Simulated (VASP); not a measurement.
# Al3Bi2O (R-3m) in VASP: single point with PBE

Aim: the single point of Al3Bi2O with PBE.

Program: VASP 6.6.1. These are calculated values, not measurements. Logs are shortened: lines on timing, memory, paths and dates and some standing lists are left out, and cuts for length are marked.

## Step 1: The cell of the first run

Symmetry: R-3m, No. 166, trigonal system. Conventional cell: a = 5.565 Å, b = 5.565 Å, c = 13.248 Å, α = 90.00°, β = 90.00°, γ = 120.00°. Al (site symmetry 2/m) has 2 O at 2.73 Å and 4 Al at 2.78 Å and 6 Bi at 3.22 to 3.23 Å within 3.6 Å. Bi (site symmetry 3m) has 9 Al at 3.22 to 3.23 Å and 4 Bi at 3.26 to 3.41 Å and 3 O at 3.26 Å within 4.2 Å. Within 3.6 Å of O (site symmetry -3m) lie 6 Al at 2.73 Å and 6 Bi at 3.26 Å.

The cell was generated, and may not be a known phase.

## Step 2: Single point, PBE

Contents of INCAR:

```
PREC     = Accurate       # precision mode
ENCUT    = 600            # plane-wave cutoff, eV
EDIFF    = 1E-6           # SCF threshold, eV
ISMEAR   = 0              # smearing method
SIGMA    = 0.2            # smearing width, eV
LREAL    = F              # projectors in reciprocal space
LASPH    = T              # aspherical terms in the spheres
NELM     = 120            # most SCF steps
ALGO     = Normal         # electronic algorithm
ISIF     = 2              # what is computed and relaxed
LWAVE    = F              # write WAVECAR
LCHARG   = T              # write CHGCAR
GGA      = PE             # functional
LELF     = T              # ELF
LVHAR    = T            
NBANDS   = 32             # bands
GGA_COMPAT= F
```

Contents of KPOINTS:

```
Automatic mesh
0
Gamma
  4 4 4
```

Contents of POSCAR:

```
Al3Bi2O
1.0
    2.7826019530      1.6065359866      4.4160835385
   -2.7826019530      1.6065359866      4.4160835385
    0.0000000000     -3.2130719732      4.4160835385
Al Bi O
3 2 1
Direct
    0.5000000000      0.5000000000      0.0000000000
    0.0000000000      0.5000000000      0.5000000000
    0.5000000000      0.0000000000      0.5000000000
    0.8768844951      0.8768844951      0.8768844951
    0.1231155049      0.1231155049      0.1231155049
    0.5000000000      0.5000000000      0.5000000000
```

Potentials or basis: VASP PAW PBE potentials, release 64 (Al, Bi_d, O).

Run with:

```sh
cat potpaw_PBE.64/Al/POTCAR potpaw_PBE.64/Bi_d/POTCAR potpaw_PBE.64/O/POTCAR > POTCAR
mpirun -np 1 vasp_std > vasp.out
```

OUTCAR:

```text
PREC = Accurate
   ENCUT = 600
   EDIFF = 1E-6
   ISMEAR = 0
   LREAL = F
   LASPH = T
   NELM = 120
   ISIF = 2
   GGA = PE

 ion  position               nearest neighbor table
   1  0.500  0.500  0.000-   2 2.78   3 2.78   3 2.78   2 2.78   4 3.22   5 3.22   5 3.23   4 3.23
                             5 3.23   4 3.23
   2  0.000  0.500  0.500-   1 2.78   1 2.78   3 2.78   3 2.78   4 3.22   5 3.22   5 3.23   4 3.23
                             5 3.23   4 3.23
   3  0.500  0.000  0.500-   1 2.78   1 2.78   2 2.78   2 2.78   4 3.22   5 3.22   5 3.23   5 3.23
                             4 3.23   4 3.23
   4  0.877  0.877  0.877-   1 3.22   2 3.22   3 3.22   3 3.23   3 3.23   2 3.23   2 3.23   1 3.23
                             1 3.23   5 3.26   5 3.41   5 3.41   5 3.41
   5  0.123  0.123  0.123-   1 3.22   2 3.22   3 3.22   2 3.23   3 3.23   2 3.23   3 3.23   1 3.23
                             1 3.23   4 3.26   4 3.41   4 3.41   4 3.41
   6  0.500  0.500  0.500-

  LATTYP: Found a trigonal (rhomboedric) cell.
 ALAT       =     5.4612842193
 COS(alpha) =     0.4807905253

  Lattice vectors:

 A1 = (   2.7826019530,   1.6065359866,   4.4160835385)
 A2 = (  -2.7826019530,   1.6065359866,   4.4160835385)
 A3 = (   0.0000000000,  -3.2130719732,   4.4160835385)

Analysis of symmetry for initial positions (statically):
=====================================================================
 Subroutine PRICEL returns:
 Original cell was already a primitive cell.

 Routine SETGRP: Setting up the symmetry group for a
 trigonal (rhombohedral) supercell.

 Subroutine GETGRP returns: Found 12 space group operations
 (whereof 12 operations were pure point group operations)
 out of a pool of 12 trial point group operations.

The static configuration has the point symmetry D_3d.

Analysis of symmetry for dynamics (positions and initial velocities):
=====================================================================
 Subroutine PRICEL returns:
 Original cell was already a primitive cell.

 Routine SETGRP: Setting up the symmetry group for a
 trigonal (rhombohedral) supercell.

 Subroutine GETGRP returns: Found 12 space group operations
 (whereof 12 operations were pure point group operations)
 out of a pool of 12 trial point group operations.

The dynamic configuration has the point symmetry D_3d.

 Subroutine INISYM returns: Found 12 space group operations
 (whereof 12 operations are pure point group operations),
 and found     1 'primitive' translations

----------------------------------------------------------------------------------------

                                     Primitive cell

  volume of cell :     118.4486

  direct lattice vectors                    reciprocal lattice vectors
     2.782601953  1.606535987  4.416083538     0.179687935  0.103742878  0.075481664
    -2.782601953  1.606535987  4.416083538    -0.179687935  0.103742878  0.075481664
     0.000000000 -3.213071973  4.416083538     0.000000000 -0.207485756  0.075481664

  length of vectors
     5.461284219  5.461284219  5.461284219     0.220789086  0.220789086  0.220789086

  position of ions in fractional coordinates (direct lattice)
     0.500000000  0.500000000  1.000000000
     1.000000000  0.500000000  0.500000000
     0.500000000  1.000000000  0.500000000
     0.876884495  0.876884495  0.876884495
     0.123115505  0.123115505  0.123115505
     0.500000000  0.500000000  0.500000000

  ion indices of the primitive-cell ions
   primitive index   ion index
                 1           1
                 2           2
                 3           3
                 4           4
                 5           5
                 6           6

----------------------------------------------------------------------------------------

 KPOINTS: Automatic mesh

Automatic generation of k-mesh.
 Grid dimensions read from file:
 generate k-points for:    4    4    4

 Generating k-lattice:

  Cartesian coordinates                     Fractional coordinates (reciprocal lattice)
     0.044921984  0.025935719  0.018870416     0.250000000  0.000000000 -0.000000000
    -0.044921984  0.025935719  0.018870416     0.000000000  0.250000000 -0.000000000
     0.000000000 -0.051871439  0.018870416    -0.000000000 -0.000000000  0.250000000

  Length of vectors
     0.055197271  0.055197271  0.055197271

  Shift w.r.t. Gamma in fractional coordinates (k-lattice)
     0.000000000  0.000000000  0.000000000

 Subroutine IBZKPT returns following result:
 ===========================================

 Found     13 irreducible k-points:

 Following reciprocal coordinates:
            Coordinates               Weight
  0.000000  0.000000  0.000000      1.000000
  0.250000  0.000000  0.000000      6.000000
  0.500000  0.000000  0.000000      3.000000
  0.250000  0.250000  0.000000      6.000000
  0.500000  0.250000  0.000000     12.000000
 -0.250000  0.250000  0.000000      6.000000
  0.500000  0.500000  0.000000      3.000000
  0.250000  0.250000  0.250000      2.000000
  0.500000  0.250000  0.250000      6.000000
 -0.250000  0.250000  0.250000      6.000000
  0.500000  0.500000  0.250000      6.000000
 -0.250000  0.500000  0.250000      6.000000
  0.500000  0.500000  0.500000      1.000000
   k-points           NKPTS =     13   k-points in BZ     NKDIM =     13   number of bands    NBANDS=     32
   number of dos      NEDOS =    301   number of ions     NIONS =      6
   total plane-waves  NPLWV = 110592
   dimension x,y,z NGX =    48 NGY =   48 NGZ =   48
   dimension x,y,z NGXF=    96 NGYF=   96 NGZF=   96
   ions per type =               3   2   1
   NGX,Y,Z   is equivalent  to a cutoff of  14.61, 14.61, 14.61 a.u.
   NGXF,Y,Z  is equivalent  to a cutoff of  29.22, 29.22, 29.22 a.u.
 SYSTEM =  unknown system
   PREC   = accura    normal or accurate (medium, high low for compatibility)
   ISTART =      0    job   : 0-new  1-cont  2-samecut
   ICHARG =      2    charge: 1-file 2-atom 10-const
   ISPIN  =      1    spin polarized calculation?
   LNONCOLLINEAR =      F non collinear calculations
   LSORBIT =      F    spin-orbit coupling
   LASPH  =      T    aspherical Exc in radial PAW
   ENCUT  =  600.0 eV  44.10 Ry    6.64 a.u.  10.91 10.91 10.91*2*pi/ulx,y,z
   NELM   =    120;   NELMIN=  2; NELMDL= -5     # of ELM steps
   EDIFF  = 0.1E-05   stopping-criterion for ELM
   LREAL  =      F    real-space projection
   EDIFFG = 0.1E-04   stopping-criterion for IOM
   NSW    =      0    number of steps for IOM
   IBRION =     -1    ionic relax: 0-MD 1-quasi-New 2-CG
   NFREE  =      0    steps in history (QN), initial steepest desc. (CG)
   ISIF   =      2    stress and relaxation
   ISYM   =      2    0-nonsym 1-usesym 2-fastsym
   POTIM  = 0.5000    time-step for ionic-motion
   TEBEG  =    0.0;   TEEND  =   0.0 temperature during run
   PSTRESS=    0.0 pullay stress
   NELECT =      45.0000    total number of electrons
   NUPDOWN=      -1.0000    fix difference up-down
   EMIN   =  10.00;   EMAX   =-10.00  energy-range for DOS
   EFERMI =   0.00;   METHOD = LEGACY
   ISMEAR =     0;   SIGMA  =   0.20  broadening in eV -4-tet -1-fermi 0-gaus
   EFERMI_NEDOS =   21; number of points for ismear=-14 and -15
   IALGO  =     38    algorithm
   IMIX   =      4    mixing-type and parameters
     AMIX     =   0.40;   BMIX     =  1.00
     AMIX_MAG =   1.60;   BMIX_MAG =  1.00
  volume/ion in A,a.u.               =      19.74       133.22
  Fermi-wavevector in a.u.,A,eV,Ry     =   1.185684  2.240618 19.127705  1.405847
  Thomas-Fermi vector in A             =   2.321873
   LORBIT       =      0    0 simple, 1 ext, 2 COOP (PROOUT), +10 PAW based schemes
   GGA     = PE    functional components
   LHFCALC =     F    Hartree Fock is set to
   AEXX    =    0.0000 exact exchange contribution
   IVDW    =     0    specifies the selected vdW correction
   LEPSILON=     F    determine dielectric tensor
   LRPA    =     F    only Hartree local field effects (RPA)
 non-spin polarized calculation
 Gauss-broadening in eV      SIGMA  =   0.20
  energy-cutoff  :      600.00
  volume of cell :      118.45
 maximum number of plane-waves:      3972
 NGX is ok and might be reduce to    48

 number of electron      45.0000003 magnetization

 Free energy of the ion-electron system (eV)
  ---------------------------------------------------
  ext. energy  EPLUGINS =         0.00000000
  ---------------------------------------------------
  free energy    TOTEN  =       -23.15039029 eV

  energy without entropy =      -23.08025032  energy(sigma->0) =      -23.11532030

 E-fermi :   7.8743     XC(G=0): -10.4132

 val. band max:        7.8290355803   @ k =   0.5000   0.0000   0.0000
 cond. band min:       7.9329982465   @ k =  -0.2500   0.2500   0.0000
 fundamental gap:      0.1039626661
 Fermi energy:         7.8743268675

 k-point     1 :       0.0000    0.0000    0.0000
  band No.  band energies     occupation
      1     -15.4277      2.00000
      2     -15.3886      2.00000
      3     -15.3886      2.00000
      4     -15.3871      2.00000
      5     -15.3871      2.00000
      6     -15.2938      2.00000
[... 24 lines left out ...]
     31      14.5171      0.00000
     32      15.6401      0.00000

 k-point     2 :       0.2500    0.0000    0.0000
  band No.  band energies     occupation
      1     -15.4323      2.00000
      2     -15.3956      2.00000
      3     -15.3891      2.00000
      4     -15.3784      2.00000
      5     -15.3722      2.00000
      6     -15.3061      2.00000
[... 24 lines left out ...]
     31      14.2556      0.00000
     32      15.1695      0.00000
[... 348 lines left out ...]
     31      13.1613      0.00000
     32      13.2670      0.00000

 k-point    13 :       0.5000    0.5000    0.5000
  band No.  band energies     occupation
      1     -15.4234      2.00000
      2     -15.4102      2.00000
      3     -15.4102      2.00000
      4     -15.3550      2.00000
      5     -15.3550      2.00000
      6     -15.3155      2.00000
[... 24 lines left out ...]
     31      12.9930      0.00000
     32      14.2941      0.00000

------------------------ aborting loop because EDIFF is reached ----------------------------------------

  FORCE on cell =-STRESS in cart. coord.  units (eV):
  Direction    XX          YY          ZZ          XY          YZ          ZX
  --------------------------------------------------------------------------------------
  -------------------------------------------------------------------------------------
  Total        0.1993808      0.1993808      0.0770477      0.0000000      0.0000000      0.0000000
  in kB        2.6968936      2.6968936      1.0421740      0.0000000      0.0000000      0.0000000
  external PRESSURE =       2.1453204 kB  Pullay stress =       0.0000000 kB

 VOLUME and BASIS-vectors are now :
 -----------------------------------------------------------------------------
  energy-cutoff  :      600.00
  volume of cell :      118.45
      direct lattice vectors                 reciprocal lattice vectors
     2.782601953  1.606535987  4.416083538     0.179687935  0.103742878  0.075481664
    -2.782601953  1.606535987  4.416083538    -0.179687935  0.103742878  0.075481664
     0.000000000 -3.213071973  4.416083538     0.000000000 -0.207485756  0.075481664

 POSITION                                       TOTAL-FORCE (eV/Angst)
 -----------------------------------------------------------------------------------
      0.00000      1.60654      4.41608         0.000000      0.000000     -0.000000
     -1.39130     -0.80327      4.41608        -0.000000     -0.000000     -0.000000
      1.39130     -0.80327      4.41608         0.000000      0.000000     -0.000000
      0.00000      0.00000     11.61719        -0.000000      0.000000      0.059846
      0.00000      0.00000      1.63107        -0.000000     -0.000000     -0.059846
      0.00000      0.00000      6.62413        -0.000000      0.000000     -0.000000
 -----------------------------------------------------------------------------------
    total drift:                               -0.000000     -0.000000      0.000000

  FREE ENERGIE OF THE ION-ELECTRON SYSTEM (eV)
  ---------------------------------------------------
  free  energy   TOTEN  =       -23.1503902913 eV

  energy  without entropy=      -23.0802503186  energy(sigma->0) =      -23.11532030
```

Wall time 78 s (1 thread of Intel Xeon 8481C, shared host); peak memory 0.34 GiB.

Results:

* Free energy: -23.1504 eV
* Pressure: 0.2 GPa
* Largest force: 0.060 eV/Å
* Band gap on the k mesh: zero (an odd number of electrons rules out a gap without spin polarisation)

Forces on the atoms (eV/Å):
```
Al   0.000  0.000  0.000
Al   0.000  0.000  0.000
Al   0.000  0.000  0.000
Bi   0.000  0.000  0.060
Bi   0.000  0.000 -0.060
O    0.000  0.000  0.000
```

Caveat: spin-orbit coupling is left out, which moves the levels of the heavy elements.

The gap in the log of VASP goes by the Fermi energy; the results here count the filled bands.